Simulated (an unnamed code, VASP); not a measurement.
## Two plane-wave programs on GdMn

Contents of INCAR:

```
PREC     = Accurate       # precision mode
ENCUT    = 520            # plane-wave cutoff, eV
EDIFF    = 1E-6           # SCF threshold, eV
ISMEAR   = 0              # smearing method
SIGMA    = 0.05           # smearing width, eV
LREAL    = False          # projectors in reciprocal space
LASPH    = True           # aspherical terms in the spheres
NELM     = 150            # most SCF steps
ALGO     = Normal         # electronic algorithm
ISIF     = 2              # what is computed and relaxed
LWAVE    = False          # write WAVECAR
LCHARG   = False          # write CHGCAR
ISPIN    = 2              # spin polarisation
MAGMOM   = 8.13 -4.1      # initial moments
LORBIT   = 11             # projections on sites
LMAXMIX  = 6              # l up to which the mixer works
LDAU     = True           # DFT+U
LDAUTYPE = 2            
LDAUL    = 3 -1           # shell
LDAUU    = 6 0            # U, eV
LDAUJ    = 0 0          
LDAUPRINT= 1            
GGA      = PE             # functional
NBANDS   = 26             # bands
```

The input KPOINTS:

```
regular mesh
0
Gamma
  8 8 8
```

The input POSCAR:

```
GdMn
1.0
    3.6436272865      0.0000000000      0.0000000000
    0.0000000000      3.6436272865      0.0000000000
    0.0000000000      0.0000000000      3.6436272865
Gd Mn
1 1
Direct
    0.0000000000      0.0000000000      0.0000000000
    0.5000000000      0.5000000000      0.5000000000
```

Input for the unnamed code:

```yaml
crystal:
  lattice:
    - [3.6436272865, 0.0, 0.0]
    - [0.0, 3.6436272865, 0.0]
    - [0.0, 0.0, 3.6436272865]
  atoms:
    - { symbol: Gd, position: [0.0, 0.0, 0.0], spin: 8.11 }
    - { symbol: Mn, position: [0.5, 0.5, 0.5], spin: -4.03 }
basis:
  ecutwfc: 420
  ecutrho_ratio: 4
kpoints:
  mp_grid: { grid: [8, 8, 8] }
hamiltonian:
  xc: pbe
  hubbard:
    sites:
      - { species: Gd, l: f, u_eff: 6.0, starting_ns: start.occupation_matrices }
    ns_hold: { iters: 6 }
scf:
  occupations: { method: gaussian, width: 0.05 }
  lower_state_search: "off"
output:
  forces: true
  stress: true
  eigenvalues: true
  populations: true
  hubbard: { sites: [{ species: Gd, l: f }] }
magnetization:
  spin_polarized: true
```

Alike in both runs: task single point; functional PBE; k mesh 8 × 8 × 8; occupations gaussian, width 0.05 eV; collinear spin; Hubbard terms Gd f U = 6.0 eV.

```csv
,VASP,unnamed code
version,VASP 6.6.1,unnamed code
potentials or method,"VASP PAW PBE potentials, release 64 (Gd, Mn_pv)","scalar-relativistic, plane waves, PAW"
plane-wave cutoff (eV),520,420
valence electrons in the cell,31,33
```

VASP gave:

```
gap on the k mesh at the Fermi level (eV)                     : none
pressure (GPa)                                                : -2.8
net moment per atom (μB)                                      : 2.02
size of the moment on the site where the two differ most (μB) : 7.13
```

Question: Estimate the unnamed code's values.

Answer: gap on the k mesh at the Fermi level (eV): none; pressure (GPa): -2.9; net moment per atom (μB): 2.02; size of the moment on the site where the two differ most (μB): 7.39.

Site moments also hang on the region over which each program counts them. The programs project onto different local orbitals, so the same U acts differently, and such runs can settle in different states. A gap of «none» marks a metal or a gap that the smearing closes. VASP's potentials hold 31 valence electrons a cell and the unnamed code's 33, so a difference there can come from the potentials and not from the codes. The unnamed code's warnings: filled band counts differ across k points.

Neither program's run includes spin-orbit coupling.

Time and hardware:

|  | unnamed code | VASP |
| --- | --- | --- |
| wall time | 4.7 s | not given |
| run on | 2 threads | 1 core |
| processor | Arm Neoverse V2 | virtual AMD Turin |
| launch command | `dft run input.yaml --threads 2 --pin off --max-ram 2662MiB --backend cpu --events-out ev --progress --plain --runs-dir out` | `mpirun -np 1 vasp_std > vasp.out` |

Each time is that of a single run on a host shared with other jobs, which can slow it. A time includes anything else that the run computed. The unnamed code was a development build.
